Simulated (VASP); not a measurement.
# BaH2 (P6_3/mmc) in VASP: relaxation of shape and atoms at fixed volume with r2SCAN

Aim: the relaxation of shape and atoms at fixed volume of BaH2 with r2SCAN.

Program: VASP 6.6.1. These are calculated values, not measurements. Logs are shortened: lines on timing, memory, paths and dates and some standing lists are left out, and cuts for length are marked.

## (1) The cell of the first run

It takes space group P6_3/mmc (No. 194, hexagonal). Conventional cell: a = 4.550 Å, b = 4.550 Å, c = 6.280 Å, α = 90.00°, β = 90.00°, γ = 120.00°. Within 3.5 Å of Ba (site symmetry -6m2) lie 11 H at 2.63 to 3.14 Å. H (site symmetry -6m2) has 5 Ba at 2.63 to 3.14 Å and 6 H at 3.06 Å within 3.5 Å. H (site symmetry -3m) has 6 Ba at 3.06 Å and 8 H at 3.06 to 3.14 Å within 4.0 Å.

## (2) Relaxation of shape and atoms at fixed volume, r2SCAN (18.77 Å³/atom)

File POSCAR:

```
BaH2
1.0
    4.5503895245      0.0000000000      0.0000000000
   -2.2751947622      3.9407529253      0.0000000000
    0.0000000000      0.0000000000      6.2796088641
Ba H
2 4
Direct
    0.6666666667      0.3333333333      0.7500000000
    0.3333333333      0.6666666667      0.2500000000
    0.3333333333      0.6666666667      0.7500000000
    0.6666666667      0.3333333333      0.2500000000
    0.0000000000      0.0000000000      0.5000000000
    0.0000000000      0.0000000000      0.0000000000
```

File INCAR.step1:

```
SYSTEM = BaH2
ALGO = Normal ; EDIFF = 1E-4
ENCUT = 600 ; GGA = PE
ISMEAR = 0 ; LASPH = .TRUE.
LCHARG = .FALSE. ; LREAL = .FALSE.
LWAVE = .TRUE. ; NELM = 60
PREC = Accurate ; SIGMA = 0.02
```

File INCAR.step2:

```
SYSTEM = BaH2
ALGO = Normal ; EDIFF = 1E-7
EDIFFG = -0.01 ; ENCUT = 600
IBRION = 2 ; ISIF = 4
ISMEAR = 0 ; ISTART = 1
LASPH = .TRUE. ; LCHARG = .FALSE.
LMIXTAU = .TRUE. ; LREAL = .FALSE.
LWAVE = .FALSE. ; METAGGA = R2SCAN
NELM = 60 ; NSW = 50
PREC = Accurate ; SIGMA = 0.02
```

File KPOINTS:

```
k-points
0
G
  6 6 6
  0 0 0
```

Potentials or basis: VASP PAW PBE potentials, release 64 (Ba_sv, H).

On the command line:

```console
cat potpaw_PBE.64/Ba_sv/POTCAR potpaw_PBE.64/H/POTCAR > POTCAR
cp INCAR.step1 INCAR
mpirun -np 1 vasp_std > vasp.out
cp INCAR.step2 INCAR
mpirun -np 1 vasp_std > vasp.out
```

OUTCAR:

```text
SYSTEM = BaH2
   EDIFF = 1E-7
   EDIFFG = -0.01
   ENCUT = 600
   IBRION = 2
   ISIF = 4
   ISMEAR = 0
   ISTART = 1
   LASPH = .TRUE.
   LREAL = .FALSE.
   METAGGA = R2SCAN
   NELM = 60
   NSW = 50
   PREC = Accurate

 ion  position               nearest neighbor table
   1  0.667  0.333  0.750-   3 2.63   3 2.63   3 2.63   2 4.09   2 4.09   2 4.09   2 4.09   2 4.09
                             2 4.09
   2  0.333  0.667  0.250-   4 2.63   4 2.63   4 2.63   1 4.09   1 4.09   1 4.09   1 4.09   1 4.09
                             1 4.09
   3  0.333  0.667  0.750-   1 2.63   1 2.63   1 2.63
   4  0.667  0.333  0.250-   2 2.63   2 2.63   2 2.63
   5  0.000  0.000  0.500-
   6  0.000  0.000  0.000-

  LATTYP: Found a hexagonal cell.
 ALAT       =     4.5503895245
 C/A-ratio  =     1.3800156734

  Lattice vectors:

 A1 = (   4.5503895245,   0.0000000000,   0.0000000000)
 A2 = (  -2.2751947622,   3.9407529253,   0.0000000000)
 A3 = (   0.0000000000,   0.0000000000,   6.2796088641)

Analysis of symmetry for initial positions (statically):
=====================================================================
 Subroutine PRICEL returns:
 Original cell was already a primitive cell.

 Routine SETGRP: Setting up the symmetry group for a
 hexagonal supercell.

 Subroutine GETGRP returns: Found 24 space group operations
 (whereof 12 operations were pure point group operations)
 out of a pool of 24 trial point group operations.

The static configuration has the point symmetry D_3d.
 The point group associated with its full space group is D_6h.

Analysis of symmetry for dynamics (positions and initial velocities):
=====================================================================
 Subroutine PRICEL returns:
 Original cell was already a primitive cell.

 Routine SETGRP: Setting up the symmetry group for a
 hexagonal supercell.

 Subroutine GETGRP returns: Found 24 space group operations
 (whereof 12 operations were pure point group operations)
 out of a pool of 24 trial point group operations.

The dynamic configuration has the point symmetry D_3d.
 The point group associated with its full space group is D_6h.

 Subroutine INISYM returns: Found 24 space group operations
 (whereof 12 operations are pure point group operations),
 and found     1 'primitive' translations

----------------------------------------------------------------------------------------

                                     Primitive cell

  volume of cell :     112.6057

  direct lattice vectors                    reciprocal lattice vectors
     4.550389524  0.000000000  0.000000000     0.219761406  0.126879307  0.000000000
    -2.275194762  3.940752925  0.000000000     0.000000000  0.253758614  0.000000000
     0.000000000  0.000000000  6.279608864     0.000000000  0.000000000  0.159245587

  length of vectors
     4.550389524  4.550389524  6.279608864     0.253758614  0.253758614  0.159245587

  position of ions in fractional coordinates (direct lattice)
     0.666666667  0.333333333  0.750000000
     0.333333333  0.666666667  0.250000000
     0.333333333  0.666666667  0.750000000
     0.666666667  0.333333333  0.250000000
     0.000000000  0.000000000  0.500000000
     0.000000000  0.000000000  0.000000000

  ion indices of the primitive-cell ions
   primitive index   ion index
                 1           1
                 2           2
                 3           3
                 4           4
                 5           5
                 6           6

----------------------------------------------------------------------------------------

 KPOINTS: k-points

Automatic generation of k-mesh.
 Grid dimensions read from file:
 generate k-points for:    6    6    6

 Generating k-lattice:

  Cartesian coordinates                     Fractional coordinates (reciprocal lattice)
     0.036626901  0.021146551  0.000000000     0.166666667  0.000000000  0.000000000
     0.000000000  0.042293102  0.000000000     0.000000000  0.166666667  0.000000000
     0.000000000  0.000000000  0.026540931     0.000000000  0.000000000  0.166666667

  Length of vectors
     0.042293102  0.042293102  0.026540931

  Shift w.r.t. Gamma in fractional coordinates (k-lattice)
     0.000000000  0.000000000  0.000000000

 Subroutine IBZKPT returns following result:
 ===========================================

 Found     28 irreducible k-points:

 Following reciprocal coordinates:
            Coordinates               Weight
  0.000000  0.000000  0.000000      1.000000
  0.166667 -0.000000  0.000000      6.000000
  0.333333 -0.000000  0.000000      6.000000
  0.500000  0.000000  0.000000      3.000000
  0.166667  0.166667  0.000000      6.000000
  0.333333  0.166667  0.000000     12.000000
[... 16 lines left out ...]
  0.166667 -0.000000  0.500000      6.000000
  0.333333 -0.000000  0.500000      6.000000
 [... further k-points ...]
   k-points           NKPTS =     28   k-points in BZ     NKDIM =     28   number of bands    NBANDS=     16
   number of dos      NEDOS =    301   number of ions     NIONS =      6
   total plane-waves  NPLWV =  64800
   dimension x,y,z NGX =    36 NGY =   36 NGZ =   50
   dimension x,y,z NGXF=    72 NGYF=   72 NGZF=  100
   ions per type =               2   4
   NGX,Y,Z   is equivalent  to a cutoff of  13.15, 13.15, 13.24 a.u.
   NGXF,Y,Z  is equivalent  to a cutoff of  26.30, 26.30, 26.47 a.u.
 SYSTEM =  BaH2
   PREC   = accura    normal or accurate (medium, high low for compatibility)
   ISTART =      1    job   : 0-new  1-cont  2-samecut
   ICHARG =      0    charge: 1-file 2-atom 10-const
   ISPIN  =      1    spin polarized calculation?
   LNONCOLLINEAR =      F non collinear calculations
   LSORBIT =      F    spin-orbit coupling
   LASPH  =      T    aspherical Exc in radial PAW
   ENCUT  =  600.0 eV  44.10 Ry    6.64 a.u.   9.09  9.09 12.54*2*pi/ulx,y,z
   NELM   =     60;   NELMIN=  2; NELMDL=  0     # of ELM steps
   EDIFF  = 0.1E-06   stopping-criterion for ELM
   LREAL  =      F    real-space projection
   EDIFFG = -.1E-01   stopping-criterion for IOM
   NSW    =     50    number of steps for IOM
   IBRION =      2    ionic relax: 0-MD 1-quasi-New 2-CG
   NFREE  =      1    steps in history (QN), initial steepest desc. (CG)
   ISIF   =      4    stress and relaxation
   ISYM   =      2    0-nonsym 1-usesym 2-fastsym
   POTIM  = 0.5000    time-step for ionic-motion
   TEBEG  =    0.0;   TEEND  =   0.0 temperature during run
   PSTRESS=    0.0 pullay stress
   NELECT =      24.0000    total number of electrons
   NUPDOWN=      -1.0000    fix difference up-down
   EMIN   =  10.00;   EMAX   =-10.00  energy-range for DOS
   EFERMI =   0.00;   METHOD = LEGACY
   ISMEAR =     0;   SIGMA  =   0.02  broadening in eV -4-tet -1-fermi 0-gaus
   EFERMI_NEDOS =   21; number of points for ismear=-14 and -15
   IALGO  =     38    algorithm
   IMIX   =      4    mixing-type and parameters
     AMIX     =   0.40;   BMIX     =  1.00
     AMIX_MAG =   1.60;   BMIX_MAG =  1.00
  volume/ion in A,a.u.               =      18.77       126.65
  Fermi-wavevector in a.u.,A,eV,Ry     =   0.977894  1.847952 13.010934  0.956277
  Thomas-Fermi vector in A             =   2.108627
   LORBIT       =      0    0 simple, 1 ext, 2 COOP (PROOUT), +10 PAW based schemes
   METAGGA = R2SCAN    functional components
   LHFCALC =     F    Hartree Fock is set to
   AEXX    =    0.0000 exact exchange contribution
   IVDW    =     0    specifies the selected vdW correction
   LEPSILON=     F    determine dielectric tensor
   LRPA    =     F    only Hartree local field effects (RPA)
 conjugate gradient relaxation of ions
 non-spin polarized calculation
 Gauss-broadening in eV      SIGMA  =   0.02
  energy-cutoff  :      600.00
  volume of cell :      112.61
 maximum number of plane-waves:      3780
   NGX = 19   NGY = 19   NGZ = 25

--------------------------------------- Ionic step        1  -------------------------------------------

 number of electron      23.9999999 magnetization

 Free energy of the ion-electron system (eV)
  ---------------------------------------------------
  ext. energy  EPLUGINS =         0.00000000
  ---------------------------------------------------
  free energy    TOTEN  =       -70.17462182 eV

  energy without entropy =      -70.17462182  energy(sigma->0) =      -70.17462182

------------------------ aborting loop because EDIFF is reached ----------------------------------------

  FORCE on cell =-STRESS in cart. coord.  units (eV):
  Direction    XX          YY          ZZ          XY          YZ          ZX
  --------------------------------------------------------------------------------------
  -------------------------------------------------------------------------------------
  Total       -1.6799335     -1.6799335     -1.2831570     -0.0000000     -0.0000000      0.0000000
  in kB      -23.9024427    -23.9024427    -18.2570244     -0.0000000     -0.0000000      0.0000000
  external PRESSURE =     -22.0206366 kB  Pullay stress =       0.0000000 kB
[... 65 lines left out ...]
  energy  without entropy=      -70.1753822150  energy(sigma->0) =      -70.17538221

--------------------------------------- Ionic step        3  -------------------------------------------

 number of electron      23.9999998 magnetization

 Free energy of the ion-electron system (eV)
  ---------------------------------------------------
  ext. energy  EPLUGINS =         0.00000000
  ---------------------------------------------------
  free energy    TOTEN  =       -70.17665035 eV

  energy without entropy =      -70.17665035  energy(sigma->0) =      -70.17665035

 E-fermi :   0.7030     XC(G=0):  -8.7198

 val. band max:        0.6193131901   @ k =   0.0000   0.0000   0.0000
 cond. band min:       2.6566478632   @ k =   0.3333   0.3333   0.5000
 fundamental gap:      2.0373346731
 Fermi energy:         0.7030471707

 k-point     1 :       0.0000    0.0000    0.0000
  band No.  band energies     occupation
      1     -27.4010      2.00000
      2     -27.2818      2.00000
      3     -12.7116      2.00000
      4     -11.9809      2.00000
      5     -11.9809      2.00000
      6     -11.8712      2.00000
[... 8 lines left out ...]
     15       4.8933      0.00000
     16       4.8933      0.00000
[... 420 lines left out ...]
  band No.  band energies     occupation
      1     -27.3215      2.00000
      2     -27.3215      2.00000
      3     -12.5102      2.00000
      4     -12.5102      2.00000
      5     -11.9653      2.00000
      6     -11.9653      2.00000
[... 8 lines left out ...]
     15       4.7527      0.00000
     16       4.7527      0.00000

 [... further k-points ...]

------------------------ aborting loop because EDIFF is reached ----------------------------------------

  FORCE on cell =-STRESS in cart. coord.  units (eV):
  Direction    XX          YY          ZZ          XY          YZ          ZX
  --------------------------------------------------------------------------------------
  -------------------------------------------------------------------------------------
  Total       -1.4770199     -1.4770199     -1.3956245     -0.0000000     -0.0000000      0.0000000
  in kB      -21.0153468    -21.0153468    -19.8572353     -0.0000000     -0.0000000      0.0000000
  external PRESSURE =     -20.6293096 kB  Pullay stress =       0.0000000 kB
[... 21 lines left out ...]
  FREE ENERGIE OF THE ION-ELECTRON SYSTEM (eV)
  ---------------------------------------------------
  free  energy   TOTEN  =       -70.1766503478 eV

  energy  without entropy=      -70.1766503478  energy(sigma->0) =      -70.17665035

 reached required accuracy - stopping structural energy minimisation
```

It took 6.9 min on 1 thread of AMD EPYC 9R45 (Zen 5), shared host; peak memory 0.27 GiB.

Results:

| Property | Result |
| --- | --- |
| Free energy | -70.1767 eV |
| Energy gained by relaxing | 0.3 meV/atom |
| Ionic steps | 3 |
| Pressure after relaxing | -2.1 GPa |
| Band gap on the k mesh | 2.04 eV (least direct gap 3.26 eV) |

The path:
| step | energy change (eV) | largest force (eV/Å) | pressure (GPa) | volume (Å³) |
| --- | --- | --- | --- | --- |
| 1 | 0.0000 | 0.0000 | -2.20 | 112.61 |
| 2 | -0.0008 | 0.0000 | -2.17 | 112.61 |
| 3 | -0.0020 | 0.0000 | -2.06 | 112.61 |

Final structure:
```
Ba H
1.0
     4.53112    0.00000    0.00000
    -2.26556    3.92406    0.00000
     0.00000    0.00000    6.33315
Ba H
2 4
Direct
  0.66667 0.33333 0.75000
  0.33333 0.66667 0.25000
  0.33333 0.66667 0.75000
  0.66667 0.33333 0.25000
  0.00000 0.00000 0.50000
  0.00000 0.00000 0.00000
```

Levels at points of the mesh, in eV from the valence-band top:
```tsv
k point	band 8	band 9	band 10	band 11	band 12	band 13	band 14	band 15	band 16
(0.00, 0.00, 0.00)	-12.43	-4.14	-2.78	-0.69	0.00	3.35	3.35	4.27	4.27
(0.50, 0.00, 0.00)	-12.45	-2.34	-2.17	-1.71	-1.54	3.13	4.01	4.30	5.40
(0.00, 0.00, 0.50)	-12.52	-3.23	-3.23	-0.47	-0.47	3.24	3.24	3.24	3.24
(0.50, 0.00, 0.50)	-12.59	-2.14	-2.14	-1.47	-1.47	2.78	2.78	4.37	4.37
```

Caveat: the PAW data sets were made with another functional, which shifts forces and pressure a little; spin-orbit coupling is left out, which moves the levels of the heavy elements.
